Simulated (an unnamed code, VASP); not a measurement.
This is a calculation of CuAu3 for VASP 6.6.1.

Contents of INCAR:

```
SYSTEM = CuAu3
ALGO = Fast
EDIFF = 1E-7
ENCUT = 520
GGA = PS
ISIF = 2
ISMEAR = -1
LASPH = .TRUE.
LCHARG = .FALSE.
LREAL = .FALSE.
LWAVE = .FALSE.
NBANDS = 30
NELM = 100
PREC = Accurate
SIGMA = 0.05
```

File KPOINTS:

```
k-points
0
G
  9 9 9
  0 0 0
```

POSCAR

```
CuAu3
1.0
   -1.9499913111      1.9499913111      3.9987677589
    1.9499913111     -1.9499913111      3.9987677589
    1.9499913111      1.9499913111     -3.9987677589
Au Cu
3 1
Direct
    0.5000000000      0.5000000000      0.0000000000
    0.2500000000      0.7500000000      0.5000000000
    0.7500000000      0.2500000000      0.5000000000
    0.0000000000      0.0000000000      0.0000000000
```

Potentials or basis: VASP PAW PBE potentials, release 64 (Au, Cu).

Launch:

```console
$ cat potpaw_PBE.64/Au/POTCAR potpaw_PBE.64/Cu/POTCAR > POTCAR
$ mpirun -np 1 vasp_std > vasp.out
```

Problem. Translate it to the unnamed code. Potentials there: all-electron LAPW, scalar-relativistic.

Solution. As run (the cutoff follows the program's own potentials):

File input.yaml:

```yaml
crystal:
  lattice:
    - [-1.9499913111, 1.9499913111, 3.9987677589]
    - [1.9499913111, -1.9499913111, 3.9987677589]
    - [1.9499913111, 1.9499913111, -3.9987677589]
  atoms:
    - { symbol: Au, position: [0.5, 0.5, 0.0] }
    - { symbol: Au, position: [0.25, 0.75, 0.5] }
    - { symbol: Au, position: [0.75, 0.25, 0.5] }
    - { symbol: Cu, position: [0.0, 0.0, 0.0] }
kpoints:
  mp_grid: { grid: [9, 9, 9] }
scf:
  occupations: { method: fermi_dirac, width: 0.05 }
hamiltonian:
  xc: pbesol
  pseudopotentials: { kind: all_electron, lapw: { basis_error: 0.001 } }
output:
  forces: true
  stress: true
  eigenvalues: true
```

Potentials or basis: all-electron LAPW, scalar-relativistic.

Run with:

```console
$ dft run input.yaml --threads 2 --pin off --max-ram 8192MiB --backend cpu --events-out ev --progress --plain --runs-dir out
```

Both were run:

|  | VASP | unnamed code | unnamed code less VASP |
| --- | --- | --- | --- |
| gap on the k mesh at the Fermi level (eV) | none | none | - |
| pressure (GPa) | 6.2 | 6.4 | +0.18 |
| traceless stress, the component that is largest in VASP (GPa) | -0.27 | -0.28 | -0.009 |

VASP's potentials were made for PBE, not for PBEsol. A gap of «none» marks a metal or a gap that the smearing closes. The unnamed code ran all-electron here, and VASP with PAW potentials.

Spin-orbit coupling is off throughout.

How long it took:

|  | VASP | unnamed code |
| --- | --- | --- |
| wall time | not given | 157 s |
| run on | 1 core | 2 threads |
| processor | Intel Xeon Platinum 8259CL (Skylake/Cascade Lake) | Intel Xeon at 2.5 GHz (Skylake/Cascade Lake) |
| launch command | `mpirun -np 1 vasp_std > vasp.out` | `dft run input.yaml --threads 2 --pin off --max-ram 8192MiB --backend cpu --events-out ev --progress --plain --runs-dir out` |

Each time is that of a single run on a shared host, so it is rough. A run may also have computed things that aren't shown. The unnamed code was a development build.
